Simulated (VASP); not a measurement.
Write the native input for VASP 6.6.1 that does the following.

```
Task                   : single point
Functional             : r2SCAN
Potentials or basis    : VASP PAW PBE potentials, release 64 (Ga_d, N)
Cutoff                 : 520 eV
k mesh                 : 10 × 10 × 2
Occupations            : gaussian, width 0.05 eV
Spin                   : no spin polarisation
Dipole correction      : no
Further INCAR settings : ALGO = Normal; EDIFF = 1e-07; NBANDS = 66
```

Crystal: GaN.

```
Ga N
1.0
     2.25350   -2.25350    0.00000
     2.25350    0.00000   -2.25350
    10.14075    8.45063    8.45063
Ga N
6 6
Direct
  0.65105 0.65105 0.06247
  0.77605 0.77605 0.89580
  0.27605 0.27605 0.22913
  0.52605 0.52605 0.56247
  0.90105 0.90105 0.39580
  0.15105 0.15105 0.72913
  0.55730 0.55730 0.43747
  0.93230 0.93230 0.27080
  0.18230 0.18230 0.60413
  0.43230 0.43230 0.93747
  0.80730 0.80730 0.77080
  0.30730 0.30730 0.10413
```

One way to write it, as run:

POSCAR

```
GaN
1.0
    2.2535006075     -2.2535006075      0.0000000000
    2.2535006075      0.0000000000     -2.2535006075
   10.1407527338      8.4506272781      8.4506272781
Ga N
6 6
Direct
    0.6510500000      0.6510500000      0.0624666667
   -0.2239500000     -0.2239500000      0.8958000000
    0.2760500000      0.2760500000      0.2291333333
    0.5260500000      0.5260500000      0.5624666667
   -0.0989500000     -0.0989500000      0.3958000000
    0.1510500000      0.1510500000      0.7291333333
    0.5573000000      0.5573000000      0.4374666667
    0.9323000000      0.9323000000      0.2708000000
    0.1823000000      0.1823000000      0.6041333333
    0.4323000000      0.4323000000      0.9374666667
   -0.1927000000     -0.1927000000      0.7708000000
    0.3073000000      0.3073000000      0.1041333333
```

INCAR.step1

```
SYSTEM = GaN
PREC = Accurate
ENCUT = 520
ISMEAR = 0
SIGMA = 0.05
LREAL = .False.
LASPH = .True.
NELM = 60
NBANDS = 66
GGA = PE
ALGO = Normal
EDIFF = 1E-4
LWAVE = .True.
LCHARG = .False.
```

INCAR.step2

```
SYSTEM = GaN
PREC = Accurate
ENCUT = 520
EDIFF = 1E-7
ISMEAR = 0
SIGMA = 0.05
LREAL = .False.
LASPH = .True.
NELM = 60
ALGO = Normal
ISIF = 2
LWAVE = .False.
LCHARG = .False.
METAGGA = R2SCAN
LMIXTAU = .True.
NBANDS = 66
ISTART = 1
```

KPOINTS

```
regular mesh
0
Gamma
  10 10 2
  0 0 0
```

Potentials or basis: VASP PAW PBE potentials, release 64 (Ga_d, N).

The run is started by

```console
$ cat potpaw_PBE.64/Ga_d/POTCAR potpaw_PBE.64/N/POTCAR > POTCAR
$ cp INCAR.step1 INCAR
$ mpirun -np 1 vasp_std > vasp.out
$ cp INCAR.step2 INCAR
$ mpirun -np 1 vasp_std > vasp.out
```

Results of the run:

```
Pressure               : -0.3 GPa
Largest force          : 1.213 eV/Å
Band gap on the k mesh : 1.29 eV, direct
```

Caveat: the PAW data sets were made with another functional, which shifts forces and pressure a little.

Run time: 17 min on 1 thread of Intel(R) Xeon(R) 6975P-C (Granite Rapids) (shared host), peak memory 0.52 GiB.
